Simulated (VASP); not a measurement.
# ThTe (P4_2/mmc) in VASP: notebook

The runs below take ThTe through relaxation of shape and atoms at fixed volume, with LDA.

Program: VASP 6.6.1. These are calculated values, not measurements. Logs are shortened: lines on timing, memory, paths and dates and some standing lists are left out, and cuts for length are marked.

## Step 1: The cell of the first run

It takes space group P4_2/mmc (No. 131, tetragonal). The conventional cell has a = 3.816 Å, b = 3.816 Å, c = 9.731 Å, α = 90.00°, β = 90.00°, γ = 90.00°. Th (site symmetry mmm) has 4 Te at 3.09 Å and 4 Th at 3.82 Å within 4.1 Å. Te (site symmetry -4m2) has 4 Th at 3.09 Å and 4 Te at 3.82 Å within 4.1 Å.

## Step 2: Relaxation of shape and atoms at fixed volume, LDA (35.43 Å³/atom)

INCAR reads:

```
SYSTEM = ThTe
ALGO     = Normal         ! electronic algorithm
EDIFF    = 1E-7           ! SCF threshold, eV
EDIFFG   = -0.01          ! ionic threshold
ENCUT    = 500            ! plane-wave cutoff, eV
GGA_COMPAT= .FALSE.      
IBRION   = 2              ! ionic algorithm
ISIF     = 4              ! what is computed and relaxed
ISMEAR   = 0              ! smearing method
LASPH    = .TRUE.         ! aspherical terms in the spheres
LCHARG   = .FALSE.        ! write CHGCAR
LMAXMIX  = 6              ! l up to which the mixer works
LREAL    = .FALSE.        ! projectors in reciprocal space
LWAVE    = .FALSE.        ! write WAVECAR
NELM     = 200            ! most SCF steps
NELMIN   = 4            
NSW      = 60             ! ionic steps
PREC     = Accurate       ! precision mode
SIGMA    = 0.05           ! smearing width, eV
```

KPOINTS reads:

```
k-points
0
G
  8 8 4
  0 0 0
```

POSCAR reads:

```
ThTe
1.0
    3.8160245670      0.0000000000      0.0000000000
    0.0000000000      3.8160245670      0.0000000000
    0.0000000000      0.0000000000      9.7314735946
Th Te
2 2
Direct
    0.0000000000      0.5000000000      0.0000000000
    0.5000000000      0.0000000000      0.5000000000
    0.0000000000      0.0000000000      0.2500000000
    0.0000000000      0.0000000000      0.7500000000
```

Potentials or basis: VASP PAW LDA potentials, release 64 (Th, Te).

Started as:

```sh
cat potpaw_LDA.64/Th/POTCAR potpaw_LDA.64/Te/POTCAR > POTCAR
mpirun -np 1 vasp_std > vasp.out
```

OUTCAR:

```text
SYSTEM = ThTe
   EDIFF = 1E-7
   EDIFFG = -0.01
   ENCUT = 500
   IBRION = 2
   ISIF = 4
   ISMEAR = 0
   LASPH = .TRUE.
   LREAL = .FALSE.
   NELM = 200
   NELMIN = 4
   NSW = 60
   PREC = Accurate

 ion  position               nearest neighbor table
   1  0.000  0.500  0.000-   3 3.09   4 3.09   3 3.09   4 3.09
   2  0.500  0.000  0.500-   3 3.09   4 3.09   3 3.09   4 3.09
   3  0.000  0.000  0.250-   1 3.09   2 3.09   1 3.09   2 3.09
   4  0.000  0.000  0.750-   1 3.09   2 3.09   1 3.09   2 3.09

  LATTYP: Found a simple tetragonal cell.
 ALAT       =     3.8160245670
 C/A-ratio  =     2.5501601008

  Lattice vectors:

 A1 = (   3.8160245670,   0.0000000000,   0.0000000000)
 A2 = (   0.0000000000,   3.8160245670,   0.0000000000)
 A3 = (   0.0000000000,   0.0000000000,   9.7314735946)

Analysis of symmetry for initial positions (statically):
=====================================================================
 Subroutine PRICEL returns:
 Original cell was already a primitive cell.

 Routine SETGRP: Setting up the symmetry group for a
 simple tetragonal supercell.

 Subroutine GETGRP returns: Found 16 space group operations
 (whereof  8 operations were pure point group operations)
 out of a pool of 16 trial point group operations.

The static configuration has the point symmetry D_2h.
 The point group associated with its full space group is D_4h.

Analysis of symmetry for dynamics (positions and initial velocities):
=====================================================================
 Subroutine PRICEL returns:
 Original cell was already a primitive cell.

 Routine SETGRP: Setting up the symmetry group for a
 simple tetragonal supercell.

 Subroutine GETGRP returns: Found 16 space group operations
 (whereof  8 operations were pure point group operations)
 out of a pool of 16 trial point group operations.

The dynamic configuration has the point symmetry D_2h.
 The point group associated with its full space group is D_4h.

 Subroutine INISYM returns: Found 16 space group operations
 (whereof  8 operations are pure point group operations),
 and found     1 'primitive' translations

----------------------------------------------------------------------------------------

                                     Primitive cell

  volume of cell :     141.7101

  direct lattice vectors                    reciprocal lattice vectors
     3.816024567  0.000000000  0.000000000     0.262052820  0.000000000  0.000000000
     0.000000000  3.816024567  0.000000000     0.000000000  0.262052820  0.000000000
     0.000000000  0.000000000  9.731473595     0.000000000  0.000000000  0.102759360

  length of vectors
     3.816024567  3.816024567  9.731473595     0.262052820  0.262052820  0.102759360

  position of ions in fractional coordinates (direct lattice)
     0.000000000  0.500000000  0.000000000
     0.500000000  0.000000000  0.500000000
     0.000000000  0.000000000  0.250000000
     0.000000000  0.000000000  0.750000000

  ion indices of the primitive-cell ions
   primitive index   ion index
                 1           1
                 2           2
                 3           3
                 4           4

----------------------------------------------------------------------------------------

 KPOINTS: k-points

Automatic generation of k-mesh.
 Grid dimensions read from file:
 generate k-points for:    8    8    4

 Generating k-lattice:

  Cartesian coordinates                     Fractional coordinates (reciprocal lattice)
     0.032756603  0.000000000  0.000000000     0.125000000  0.000000000  0.000000000
     0.000000000  0.032756603  0.000000000     0.000000000  0.125000000  0.000000000
     0.000000000  0.000000000  0.025689840     0.000000000  0.000000000  0.250000000

  Length of vectors
     0.032756603  0.032756603  0.025689840

  Shift w.r.t. Gamma in fractional coordinates (k-lattice)
     0.000000000  0.000000000  0.000000000

 Subroutine IBZKPT returns following result:
 ===========================================

 Found     45 irreducible k-points:

 Following reciprocal coordinates:
            Coordinates               Weight
  0.000000  0.000000  0.000000      1.000000
  0.125000  0.000000  0.000000      4.000000
  0.250000  0.000000  0.000000      4.000000
  0.375000  0.000000  0.000000      4.000000
  0.500000  0.000000  0.000000      2.000000
  0.125000  0.125000  0.000000      4.000000
[... 16 lines left out ...]
  0.375000  0.125000  0.250000     16.000000
  0.500000  0.125000  0.250000      8.000000
 [... further k-points ...]
   k-points           NKPTS =     45   k-points in BZ     NKDIM =     45   number of bands    NBANDS=     22
   number of dos      NEDOS =    301   number of ions     NIONS =      4
   total plane-waves  NPLWV =  56448
   dimension x,y,z NGX =    28 NGY =   28 NGZ =   72
   dimension x,y,z NGXF=    56 NGYF=   56 NGZF=  144
   ions per type =               2   2
   NGX,Y,Z   is equivalent  to a cutoff of  12.20, 12.20, 12.30 a.u.
   NGXF,Y,Z  is equivalent  to a cutoff of  24.40, 24.40, 24.60 a.u.
 SYSTEM =  ThTe
   PREC   = accura    normal or accurate (medium, high low for compatibility)
   ISTART =      0    job   : 0-new  1-cont  2-samecut
   ICHARG =      2    charge: 1-file 2-atom 10-const
   ISPIN  =      1    spin polarized calculation?
   LNONCOLLINEAR =      F non collinear calculations
   LSORBIT =      F    spin-orbit coupling
   LASPH  =      T    aspherical Exc in radial PAW
   ENCUT  =  500.0 eV  36.75 Ry    6.06 a.u.   6.96  6.96 17.74*2*pi/ulx,y,z
   NELM   =    200;   NELMIN=  4; NELMDL= -5     # of ELM steps
   EDIFF  = 0.1E-06   stopping-criterion for ELM
   LREAL  =      F    real-space projection
   EDIFFG = -.1E-01   stopping-criterion for IOM
   NSW    =     60    number of steps for IOM
   IBRION =      2    ionic relax: 0-MD 1-quasi-New 2-CG
   NFREE  =      1    steps in history (QN), initial steepest desc. (CG)
   ISIF   =      4    stress and relaxation
   ISYM   =      2    0-nonsym 1-usesym 2-fastsym
   POTIM  = 0.5000    time-step for ionic-motion
   TEBEG  =    0.0;   TEEND  =   0.0 temperature during run
   PSTRESS=    0.0 pullay stress
   NELECT =      36.0000    total number of electrons
   NUPDOWN=      -1.0000    fix difference up-down
   EMIN   =  10.00;   EMAX   =-10.00  energy-range for DOS
   EFERMI =   0.00;   METHOD = LEGACY
   ISMEAR =     0;   SIGMA  =   0.05  broadening in eV -4-tet -1-fermi 0-gaus
   EFERMI_NEDOS =   21; number of points for ismear=-14 and -15
   IALGO  =     38    algorithm
   IMIX   =      4    mixing-type and parameters
     AMIX     =   0.40;   BMIX     =  1.00
     AMIX_MAG =   1.60;   BMIX_MAG =  1.00
  volume/ion in A,a.u.               =      35.43       239.08
  Fermi-wavevector in a.u.,A,eV,Ry     =   1.036833  1.959330 14.626563  1.075022
  Thomas-Fermi vector in A             =   2.171242
   LORBIT       =      0    0 simple, 1 ext, 2 COOP (PROOUT), +10 PAW based schemes
   GGA     = CA    functional components
   LHFCALC =     F    Hartree Fock is set to
   AEXX    =    0.0000 exact exchange contribution
   IVDW    =     0    specifies the selected vdW correction
   LEPSILON=     F    determine dielectric tensor
   LRPA    =     F    only Hartree local field effects (RPA)
 conjugate gradient relaxation of ions
 non-spin polarized calculation
 Gauss-broadening in eV      SIGMA  =   0.05
  energy-cutoff  :      500.00
  volume of cell :      141.71
 maximum number of plane-waves:      3630
 NGX is ok and might be reduce to    28
   NGX = 13   NGY = 13   NGZ = 35

--------------------------------------- Ionic step        1  -------------------------------------------

 number of electron      36.0000008 magnetization

 Free energy of the ion-electron system (eV)
  ---------------------------------------------------
  ext. energy  EPLUGINS =         0.00000000
  ---------------------------------------------------
  free energy    TOTEN  =       -25.50370162 eV

  energy without entropy =      -25.49925106  energy(sigma->0) =      -25.50147634

------------------------ aborting loop because EDIFF is reached ----------------------------------------

  FORCE on cell =-STRESS in cart. coord.  units (eV):
  Direction    XX          YY          ZZ          XY          YZ          ZX
  --------------------------------------------------------------------------------------
  -------------------------------------------------------------------------------------
  Total       -0.1788567     -0.1788567     -0.2539603     -0.0000000      0.0000000      0.0000000
  in kB       -2.0221566     -2.0221566     -2.8712800     -0.0000000      0.0000000      0.0000000
  external PRESSURE =      -2.3051977 kB  Pullay stress =       0.0000000 kB

 VOLUME and BASIS-vectors are now :
 -----------------------------------------------------------------------------
  energy-cutoff  :      500.00
  volume of cell :      141.71
      direct lattice vectors                 reciprocal lattice vectors
     3.816024567  0.000000000  0.000000000     0.262052820  0.000000000  0.000000000
     0.000000000  3.816024567  0.000000000     0.000000000  0.262052820  0.000000000
     0.000000000  0.000000000  9.731473595     0.000000000  0.000000000  0.102759360

 POSITION                                       TOTAL-FORCE (eV/Angst)
 -----------------------------------------------------------------------------------
      0.00000      1.90801      0.00000         0.000000     -0.000000      0.000000
      1.90801      0.00000      4.86574         0.000000     -0.000000      0.000000
      0.00000      0.00000      2.43287         0.000000      0.000000     -0.000000
      0.00000      0.00000      7.29861        -0.000000     -0.000000     -0.000000
 -----------------------------------------------------------------------------------
    total drift:                               -0.000000      0.000000      0.000000

  FREE ENERGIE OF THE ION-ELECTRON SYSTEM (eV)
  ---------------------------------------------------
  free  energy   TOTEN  =       -25.5037016198 eV

  energy  without entropy=      -25.4992510595  energy(sigma->0) =      -25.50147634

--------------------------------------- Ionic step        2  -------------------------------------------

 number of electron      36.0000008 magnetization

 Free energy of the ion-electron system (eV)
  ---------------------------------------------------
  ext. energy  EPLUGINS =         0.00000000
  ---------------------------------------------------
  free energy    TOTEN  =       -25.50372543 eV

  energy without entropy =      -25.49926763  energy(sigma->0) =      -25.50149653

 E-fermi :   6.2192     XC(G=0):  -9.7947

 val. band max:        6.1956948442   @ k =   0.5000   0.2500   0.0000
 cond. band min:       6.2201244792   @ k =   0.0000   0.0000   0.0000
 fundamental gap:      0.0244296350
 Fermi energy:         6.2192340510

 k-point     1 :       0.0000    0.0000    0.0000
  band No.  band energies     occupation
      1     -33.7936      2.00000
      2     -33.7924      2.00000
      3     -12.2073      2.00000
      4     -11.9565      2.00000
      5     -11.3906      2.00000
      6     -11.3906      2.00000
[... 14 lines left out ...]
     21       6.9620      0.00000
     22       7.2950      0.00000

 k-point     2 :       0.1250    0.0000    0.0000
  band No.  band energies     occupation
      1     -33.7886      2.00000
      2     -33.7875      2.00000
      3     -12.1757      2.00000
      4     -11.9418      2.00000
      5     -11.5304      2.00000
      6     -11.4797      2.00000
[... 542 lines left out ...]
 k-point    24 :       0.5000    0.1250    0.2500
  band No.  band energies     occupation
      1     -33.7553      2.00000
      2     -33.7529      2.00000
      3     -12.2455      2.00000
      4     -12.0626      2.00000
      5     -11.9512      2.00000
      6     -11.8305      2.00000
[... 14 lines left out ...]
     21       6.9190      0.00000
     22       7.3322      0.00000

 [... further k-points ...]
[... 5 lines left out ...]
  --------------------------------------------------------------------------------------
  -------------------------------------------------------------------------------------
  Total       -0.1791039     -0.1791039     -0.1831969     -0.0000000      0.0000000      0.0000000
  in kB       -2.0249513     -2.0249513     -2.0712279     -0.0000000      0.0000000      0.0000000
  external PRESSURE =      -2.0403768 kB  Pullay stress =       0.0000000 kB

 VOLUME and BASIS-vectors are now :
 -----------------------------------------------------------------------------
  energy-cutoff  :      500.00
  volume of cell :      141.71
      direct lattice vectors                 reciprocal lattice vectors
     3.817177100  0.000000000  0.000000000     0.261973698  0.000000000  0.000000000
    -0.000000000  3.817177100  0.000000000     0.000000000  0.261973698  0.000000000
     0.000000000  0.000000000  9.725597968     0.000000000  0.000000000  0.102821441

 POSITION                                       TOTAL-FORCE (eV/Angst)
 -----------------------------------------------------------------------------------
     -0.00000      1.90859      0.00000        -0.000000     -0.000000      0.000000
      1.90859      3.81718      4.86280        -0.000000     -0.000000      0.000000
      0.00000      0.00000      2.43140        -0.000000      0.000000      0.000000
      3.81718      3.81718      7.29420         0.000000      0.000000     -0.000000
 -----------------------------------------------------------------------------------
    total drift:                               -0.000000     -0.000000      0.000000

  FREE ENERGIE OF THE ION-ELECTRON SYSTEM (eV)
  ---------------------------------------------------
  free  energy   TOTEN  =       -25.5037254337 eV

  energy  without entropy=      -25.4992676296  energy(sigma->0) =      -25.50149653

 reached required accuracy - stopping structural energy minimisation
```

It took 5.2 min on 1 thread of Intel Xeon 8259CL, shared host; peak memory 0.3 GiB.

Results:

```
Free energy               : -25.5037 eV
Energy gained by relaxing : 0.0 meV/atom
Ionic steps               : 2
Pressure after relaxing   : -0.2 GPa
Band gap on the k mesh    : zero (bands 18 and 19 overlap by 1.24 eV)
```

Final structure:
```xyz
4
Lattice="3.8172 0.0000 0.0000 0.0000 3.8172 0.0000 0.0000 0.0000 9.7256" Properties=species:S:1:pos:R:3 pbc="T T T"
Th    0.0000    1.9086    0.0000
Th    1.9086    3.8172    4.8628
Te    0.0000    0.0000    2.4314
Te    3.8172    3.8172    7.2942
```

Levels at points of the mesh, in eV from the Fermi level:
```
           k point  band 16  band 17  band 18  band 19  band 20  band 21
(0.00, 0.00, 0.00)    -1.48    -1.31    -0.98    -0.98     0.00     0.74
(0.50, 0.00, 0.00)    -0.92    -0.80    -0.02     0.81     0.90     0.98
(0.50, 0.50, 0.00)    -1.83    -1.01    -1.01    -0.78     0.71     0.92
(0.00, 0.00, 0.50)    -1.54    -1.19    -1.19    -0.56    -0.56     1.10
(0.50, 0.00, 0.50)    -0.94    -0.65    -0.42     0.15     0.87     0.98
(0.50, 0.50, 0.50)    -3.07    -0.32    -0.32    -0.28    -0.28     1.16
```

Caveat: spin-orbit coupling is left out, which moves the levels of the heavy elements.

[end of part 1 of 3]

The gap in the log of VASP goes by the Fermi energy; the results here count the filled bands.